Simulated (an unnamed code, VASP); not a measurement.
## Two plane-wave programs on ZnS

File INCAR:

```
SYSTEM = ZnS
PREC = Accurate
ENCUT = 520
EDIFF = 1E-6
ISMEAR = 0
SIGMA = 0.05
LREAL = .False.
LASPH = .True.
NELM = 80
ALGO = Normal
ISIF = 2
LWAVE = .False.
LCHARG = .True.
GGA = PS
LELF = .True.
LVHAR = .True.
NBANDS = 26
```

KPOINTS

```
regular mesh
0
Gamma
  9 9 6
  0 0 0
```

File POSCAR:

```
ZnS
1.0
    3.7814465092      0.0000000000      0.0000000000
   -1.8907232546      3.2748287400      0.0000000000
    0.0000000000      0.0000000000      6.2087146531
Zn S
2 2
Direct
    0.2661979128      0.6365887579      0.0054424479
    0.7338020872      0.3634112421      0.5054424479
    0.3894803611      0.6918215724      0.3795575521
    0.6105196389      0.3081784276      0.8795575521
```

Input for the unnamed code:

```yaml
crystal:
  lattice:
    - [3.7814465092, 0.0, 0.0]
    - [-1.8907232546, 3.27482874, 0.0]
    - [0.0, 0.0, 6.2087146531]
  atoms:
    - { symbol: Zn, position: [0.2661979128, 0.6365887579, 0.0054424479] }
    - { symbol: Zn, position: [0.7338020872, 0.3634112421, 0.5054424479] }
    - { symbol: S, position: [0.3894803611, 0.6918215724, 0.3795575521] }
    - { symbol: S, position: [0.6105196389, 0.3081784276, 0.8795575521] }
basis:
  ecutwfc: 520.0
kpoints:
  mp_grid: { grid: [9, 9, 6] }
hamiltonian:
  xc: pbesol
  pseudopotentials: { kind: paw }
scf:
  occupations: { method: gaussian, width: 0.05 }
output:
  forces: true
  stress: true
  eigenvalues: true
  write_density: true
  write_potential: true
  elf: true
  volumetric_format: npy
```

Change from the starting cell: mode 4 frozen in at -0.197 Å and mode 5 at -0.099 Å (largest displacements).

Alike in both runs: task single point; functional PBEsol; k mesh 9 × 9 × 6; occupations gaussian, width 0.05 eV; no spin polarisation.

```csv
,VASP,unnamed code
version,VASP 6.6.1,unnamed code
potentials or method,"VASP PAW PBE potentials, release 64 (Zn, S)","scalar-relativistic, plane waves, PAW"
plane-wave cutoff (eV),520,520
valence electrons in the cell,36,36
```

|  | VASP | unnamed code | unnamed code less VASP |
| --- | --- | --- | --- |
| gap on the k mesh at the Fermi level (eV) | 2.01 | 2.01 | -0.005 |
| least direct gap on the mesh (eV) | 2.01 | 2.01 | -0.005 |
| pressure (GPa) | -0.2 | -0.5 | -0.24 |
| traceless stress, the component that is largest in VASP (GPa) | -0.67 | -0.66 | +0.007 |
| rms of the force components (eV/Å) | 0.146 | 0.147 | +0.0009 |

VASP's potentials were made for PBE, not for PBEsol. Atom by atom the forces differ by 0.002 eV/Å (rms over components). With one functional, cell and mesh, what is left measures potentials, basis and numerics.

How long it took:

- unnamed code: 83 s of wall time on 1 thread of an Arm Neoverse N1, started by `dft run input.yaml --threads 1 --pin off --max-ram 2048MiB --backend cpu --events-out ev --progress --plain --runs-dir out`.

Each time is that of a single run on a host shared with other jobs, which can slow it. A run may also have computed things that aren't shown. The unnamed code was a development build. These times show the scale of the cost.
